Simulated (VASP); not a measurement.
# PbO2 in VASP: settings compared, part 2 of 2

VASP 6.6.1. The steps go on from the part before.

**3. Single point, PBEsol**

Contents of INCAR:

```
SYSTEM = PbO2
  PREC = Accurate
  ENCUT = 520
  EDIFF = 1E-6
  ISMEAR = -1
  SIGMA = 0.02
  LREAL = .False.
  LASPH = .True.
  NELM = 100
  ALGO = Normal
  ISIF = 2
  LWAVE = .False.
  LCHARG = .True.
  LDIPOL = .True.
  IDIPOL = 3
  DIPOL = 0.5 0.5 0.313
  GGA = PS
  LELF = .True.
  LVHAR = .True.
  LVACPOTAV = .True.
  NBANDS = 20
```

Contents of KPOINTS:

```
regular mesh
0
Gamma
  12 12 1
  0 0 0
```

Contents of POSCAR:

```
PbO2
1.0
    3.3676910289      0.0000000000      0.0000000000
   -1.6838455145      2.9165059831      0.0000000000
    0.0000000000      0.0000000000     28.7887581544
Pb O
1 2
Direct
    0.0000000000      0.0000000000      0.3126220295
    0.3333333333      0.6666666667      0.3492123862
    0.6666666667      0.3333333333      0.2760316728
```

Potentials or basis: VASP PAW PBE potentials, release 64 (Pb_d, O).

Run with:

```console
$ cat potpaw_PBE.64/Pb_d/POTCAR potpaw_PBE.64/O/POTCAR > POTCAR
$ mpirun -np 1 vasp_std > vasp.out
```

OUTCAR:

```text
SYSTEM = PbO2
   PREC = Accurate
   ENCUT = 520
   EDIFF = 1E-6
   ISMEAR = -1
   LREAL = .False.
   LASPH = .True.
   NELM = 100
   ISIF = 2
   GGA = PS

 ion  position               nearest neighbor table
   1  0.000  0.000  0.313-   3 2.21   2 2.21   3 2.21   2 2.21   3 2.21   2 2.21
   2  0.333  0.667  0.349-   1 2.21   1 2.21   1 2.21
   3  0.667  0.333  0.276-   1 2.21   1 2.21   1 2.21

  LATTYP: Found a hexagonal cell.
 ALAT       =     3.3676910289
 C/A-ratio  =     8.5485152609

  Lattice vectors:

 A1 = (   3.3676910289,   0.0000000000,   0.0000000000)
 A2 = (  -1.6838455145,   2.9165059831,   0.0000000000)
 A3 = (   0.0000000000,   0.0000000000,  28.7887581544)

Analysis of symmetry for initial positions (statically):
=====================================================================
 Subroutine PRICEL returns:
 Original cell was already a primitive cell.

 Routine SETGRP: Setting up the symmetry group for a
 hexagonal supercell.

 Subroutine GETGRP returns: Found 12 space group operations
 (whereof  6 operations were pure point group operations)
 out of a pool of 24 trial point group operations.

The static configuration has the point symmetry C_3v.
 The point group associated with its full space group is D_3d.

Analysis of symmetry for dynamics (positions and initial velocities):
=====================================================================
 Subroutine PRICEL returns:
 Original cell was already a primitive cell.

 Routine SETGRP: Setting up the symmetry group for a
 hexagonal supercell.

 Subroutine GETGRP returns: Found 12 space group operations
 (whereof  6 operations were pure point group operations)
 out of a pool of 24 trial point group operations.

The dynamic configuration has the point symmetry C_3v.
 The point group associated with its full space group is D_3d.

 Subroutine INISYM returns: Found 12 space group operations
 (whereof  6 operations are pure point group operations),
 and found     1 'primitive' translations

[... 112 lines left out ...]
  Fermi-wavevector in a.u.,A,eV,Ry     =   0.738913  1.396343  7.428676  0.545992
  Thomas-Fermi vector in A             =   1.832950
   LORBIT       =      0    0 simple, 1 ext, 2 COOP (PROOUT), +10 PAW based schemes
   GGA     = PS    functional components
   LHFCALC =     F    Hartree Fock is set to
   AEXX    =    0.0000 exact exchange contribution
   IVDW    =     0    specifies the selected vdW correction
   LEPSILON=     F    determine dielectric tensor
   LRPA    =     F    only Hartree local field effects (RPA)
 non-spin polarized calculation
  energy-cutoff  :      520.00
  volume of cell :      282.76
 maximum number of plane-waves:      7639
 NGX is ok and might be reduce to    28
   NGX = 13   NGY = 13   NGZ =107

 dipolmoment           0.000000      0.000000     -0.000001 electrons x Angstroem

 number of electron      26.0000007 magnetization

 dipolmoment           0.000000      0.000000      0.000000 electrons x Angstroem

 Free energy of the ion-electron system (eV)
  ---------------------------------------------------
  ext. energy  EPLUGINS =         0.00000000
  ---------------------------------------------------
  free energy    TOTEN  =       -16.67918589 eV

  energy without entropy =      -16.67918589  energy(sigma->0) =      -16.67918589

 E-fermi :  -5.9070     XC(G=0):  -1.9651

 val. band max:       -6.3613835595   @ k =   0.4167   0.1667   0.0000
 cond. band min:      -4.9529448252   @ k =   0.0000   0.0000   0.0000
 fundamental gap:      1.4084387343
 Fermi energy:        -5.9070388333

 k-point     1 :       0.0000    0.0000    0.0000
  band No.  band energies     occupation
      1     -24.2219      2.00000
      2     -22.2550      2.00000
      3     -21.4860      2.00000
      4     -21.4860      2.00000
      5     -21.1415      2.00000
      6     -21.1075      2.00000
[... 426 lines left out ...]
     19       5.9321      0.00000
     20       5.9570      0.00000

------------------------ aborting loop because EDIFF is reached ----------------------------------------

  FORCE on cell =-STRESS in cart. coord.  units (eV):
  Direction    XX          YY          ZZ          XY          YZ          ZX
  --------------------------------------------------------------------------------------
  -------------------------------------------------------------------------------------
  Total        0.1098645      0.1098645      0.0109658     -0.0000000      0.0000000     -0.0000000
  in kB        0.6225151      0.6225151      0.0621344     -0.0000000      0.0000000     -0.0000000
  external PRESSURE =       0.4357215 kB  Pullay stress =       0.0000000 kB

 VOLUME and BASIS-vectors are now :
 -----------------------------------------------------------------------------
  energy-cutoff  :      520.00
  volume of cell :      282.76
      direct lattice vectors                 reciprocal lattice vectors
     3.367691029  0.000000000  0.000000000     0.296939354  0.171438016  0.000000000
    -1.683845514  2.916505983  0.000000000     0.000000000  0.342876032  0.000000000
     0.000000000  0.000000000 28.788758154     0.000000000  0.000000000  0.034735781

 POSITION                                       TOTAL-FORCE (eV/Angst)
 -----------------------------------------------------------------------------------
      0.00000      0.00000      9.00000        -0.000000     -0.000000      0.000000
     -0.00000      1.94434     10.05339        -0.000000     -0.000000      0.035197
      1.68385      0.97217      7.94661         0.000000      0.000000     -0.035197
 -----------------------------------------------------------------------------------
    total drift:                                0.000000     -0.000000     -0.000010

  FREE ENERGIE OF THE ION-ELECTRON SYSTEM (eV)
  ---------------------------------------------------
  free  energy   TOTEN  =       -16.6791858881 eV

  energy  without entropy=      -16.6791858881  energy(sigma->0) =      -16.67918589

 vacuum level on the upper side and lower side of the slab         1.798         1.798
```

OSZICAR:

```text
N       E                     dE             d eps       ncg     rms          rms(c)
DAV:   1     0.269566531511E+03    0.26957E+03   -0.10557E+04   816   0.990E+02
DAV:   2     0.197398325587E+02   -0.24983E+03   -0.24085E+03  1052   0.276E+02
DAV:   3    -0.179601096905E+02   -0.37700E+02   -0.37037E+02   984   0.126E+02
[... 13 lines left out ...]
DAV:  17    -0.166791703004E+02   -0.13977E-04   -0.24641E-07   848   0.292E-03    0.704E-04
DAV:  18    -0.166791813418E+02   -0.11041E-04   -0.46022E-07   800   0.385E-03    0.894E-04
DAV:  19    -0.166791829991E+02   -0.16573E-05   -0.29876E-08   896   0.168E-03    0.439E-04
DAV:  20    -0.166791855177E+02   -0.25186E-05   -0.71707E-08   808   0.174E-03    0.417E-04
DAV:  21    -0.166791858881E+02   -0.37043E-06   -0.81025E-09   808   0.824E-04
   1 F= -.16679186E+02 E0= -.16679186E+02  d E =-.272546E-10
```

stdout:

```text
POSCAR found type information on POSCAR PbO
 POSCAR found :  2 types and       3 ions
 scaLAPACK will be used
 -----------------------------------------------------------------------------
|                                                                             |
[... 23 lines left out ...]
|     field-free region was found. Please increase the size of  your cell     |
|     in the dimension of the dipole correction to obtain accurate            |
|     workfunction values.                                                    |
|                                                                             |
 -----------------------------------------------------------------------------
```

Run time: 7.3 min. Hardware: 1 thread of Intel Xeon 8259CL, shared host; peak memory 0.46 GiB.

What came out:

```
Free energy            : -16.6792 eV
Largest force          : 0.035 eV/Å
Band gap on the k mesh : 1.41 eV (least direct gap 1.72 eV)
```

Forces on the atoms (eV/Å):
```
Pb   0.000  0.000  0.000
O    0.000  0.000  0.035
O    0.000  0.000 -0.035
```

Caveat: the PAW data sets were made with another functional, which shifts forces and pressure a little; spin-orbit coupling is left out, which moves the levels of the heavy elements.

**4. Single point, PBE**

This run uses another cell than the first one.

Contents of INCAR:

```
ALGO = Normal
DIPOL = 0.5 0.5 0.313
EDIFF = 1E-7
ENCUT = 520
GGA = PE
IDIPOL = 3
ISIF = 2
ISMEAR = -1
LASPH = T
LCHARG = F
LDIPOL = T
LREAL = F
LWAVE = F
NBANDS = 20
NELM = 100
PREC = Accurate
SIGMA = 0.02
```

Contents of KPOINTS:

```
k-points
0
Gamma
  12 12 1
```

Contents of POSCAR:

```
PbO2
1.0
    3.4135201908      0.0000000000      0.0000000000
   -1.7067600954      2.9561952015      0.0000000000
    0.0000000000      0.0000000000     28.7887581544
Pb O
1 2
Direct
    0.0000000000      0.0000000000      0.3126220295
    0.3333333333      0.6666666667      0.3495050143
    0.6666666667      0.3333333333      0.2757390447
```

Run with:

```console
$ cat potpaw_PBE.64/Pb_d/POTCAR potpaw_PBE.64/O/POTCAR > POTCAR
$ mpirun -np 1 vasp_std > vasp.out
```

It took 8.6 min on 1 thread of Intel Xeon 8259CL, shared host; peak memory 0.45 GiB.

It converged, with:

```
Free energy            : -15.6399 eV
Largest force          : 0.033 eV/Å
Band gap on the k mesh : 1.26 eV (least direct gap 1.61 eV)
```

Forces on the atoms (eV/Å):
```
Pb   0.000  0.000  0.000
O    0.000  0.000  0.033
O    0.000  0.000 -0.033
```

Levels at points of the mesh, in eV from the valence-band top:
```csv
k point,band 11,band 12,band 13,band 14,band 15,band 16
"(0.00, 0.00, 0.00)",-0.53,-0.35,-0.35,1.26,5.17,7.79
"(0.50, 0.00, 0.00)",-1.09,-0.16,-0.03,3.23,6.70,9.23
```

Caveat: spin-orbit coupling is left out, which moves the levels of the heavy elements.

**5. Single point, r2SCAN**

Contents of POSCAR:

```
PbO2
1.0
    3.3690072220      0.0000000000      0.0000000000
   -1.6845036110      2.9176458398      0.0000000000
    0.0000000000      0.0000000000     28.7887581544
Pb O
1 2
Direct
    0.0000000000      0.0000000000      0.3126220295
    0.3333333333      0.6666666667      0.3487509888
    0.6666666667      0.3333333333      0.2764930702
```

Contents of INCAR.step1:

```
SYSTEM = PbO2
PREC     = Accurate       ! precision mode
ENCUT    = 520            ! plane-wave cutoff, eV
ISMEAR   = -1             ! smearing method
SIGMA    = 0.02           ! smearing width, eV
LREAL    = .FALSE.        ! projectors in reciprocal space
LASPH    = .TRUE.         ! aspherical terms in the spheres
NELM     = 100            ! most SCF steps
LDIPOL   = .TRUE.       
IDIPOL   = 3            
DIPOL    = 0.5 0.5 0.313
NBANDS   = 20             ! bands
GGA      = PE             ! functional
ALGO     = Normal         ! electronic algorithm
EDIFF    = 1E-4           ! SCF threshold, eV
LWAVE    = .TRUE.         ! write WAVECAR
LCHARG   = .FALSE.        ! write CHGCAR
```

Contents of INCAR.step2:

```
SYSTEM = PbO2
PREC     = Accurate       ! precision mode
ENCUT    = 520            ! plane-wave cutoff, eV
EDIFF    = 1E-6           ! SCF threshold, eV
ISMEAR   = -1             ! smearing method
SIGMA    = 0.02           ! smearing width, eV
LREAL    = .FALSE.        ! projectors in reciprocal space
LASPH    = .TRUE.         ! aspherical terms in the spheres
NELM     = 100            ! most SCF steps
ALGO     = Normal         ! electronic algorithm
ISIF     = 2              ! what is computed and relaxed
LWAVE    = .FALSE.        ! write WAVECAR
LCHARG   = .FALSE.        ! write CHGCAR
LDIPOL   = .TRUE.       
IDIPOL   = 3            
DIPOL    = 0.5 0.5 0.313
METAGGA  = R2SCAN         ! meta-GGA
LMIXTAU  = .TRUE.       
NBANDS   = 20             ! bands
ISTART   = 1
```

Contents of KPOINTS:

```
Automatic mesh
0
G
  12 12 1
  0 0 0
```

Run with:

```console
$ cat potpaw_PBE.64/Pb_d/POTCAR potpaw_PBE.64/O/POTCAR > POTCAR
$ cp INCAR.step1 INCAR
$ mpirun -np 1 vasp_std > vasp.out
$ cp INCAR.step2 INCAR
$ mpirun -np 1 vasp_std > vasp.out
```

Run time: 37 min. Hardware: 1 thread of Intel Xeon 8259CL, shared host; peak memory 0.5 GiB.

It converged, with:

```yaml
Free_energy: -70.6278 eV
Largest_force: 0.083 eV/Å
Band_gap_on_the_k_mesh: 1.70 eV (least direct gap 1.98 eV)
```

Forces on the atoms (eV/Å):
```
Pb   0.000  0.000  0.000
O    0.000  0.000  0.083
O    0.000  0.000 -0.083
```

Levels at points of the mesh, in eV from the valence-band top:
```csv
k point,band 9,band 10,band 11,band 12,band 13,band 14,band 15,band 16,band 17,band 18
"(0.00, 0.00, 0.00)",-1.22,-1.22,-0.62,-0.28,-0.28,1.70,5.96,8.45,8.57,8.71
"(0.50, 0.00, 0.00)",-3.74,-2.69,-1.15,-0.08,-0.04,3.98,7.62,10.31,11.81,12.69
```

Caveat: the PAW data sets were made with another functional, which shifts forces and pressure a little; spin-orbit coupling is left out, which moves the levels of the heavy elements.

**6. The runs side by side**

| level | potentials or basis | cell | smearing | gap on the mesh (eV) | largest force (eV/Å) |
| --- | --- | --- | --- | --- | --- |
| LDA | VASP PAW LDA potentials, release 64 (Pb_d, O) | a = 3.369, b = 3.369, c = 28.789 Å, angles 90.0, 90.0, 120.0°, 3 atoms, atomic positions A | gaussian 0.01 eV | 1.37 | 0.14 |
| PBEsol | VASP PAW PBE potentials, release 64 (Pb_d, O) | a = 3.368, b = 3.368, c = 28.789 Å, angles 90.0, 90.0, 120.0°, 3 atoms, atomic positions B | fermi-dirac 0.02 eV | 1.41 | 0.04 |
| PBE | VASP PAW PBE potentials, release 64 (Pb_d, O) | a = 3.414, b = 3.414, c = 28.789 Å, angles 90.0, 90.0, 120.0°, 3 atoms, atomic positions C | fermi-dirac 0.02 eV | 1.26 | 0.03 |
| r2SCAN | VASP PAW PBE potentials, release 64 (Pb_d, O) | a = 3.369, b = 3.369, c = 28.789 Å, angles 90.0, 90.0, 120.0°, 3 atoms, atomic positions A | fermi-dirac 0.02 eV | 1.70 | 0.08 |

Alike in all rows: task single point; no spin polarisation; k mesh 12 × 12 × 1; cutoff (eV) 520.

Caveats: spin-orbit coupling is left out, which moves the levels of the heavy elements; the PAW data sets were made with another functional, which shifts forces and pressure a little (at least some runs).

Total energies depend on the potentials used, so only differences within one code and one set of settings carry meaning.
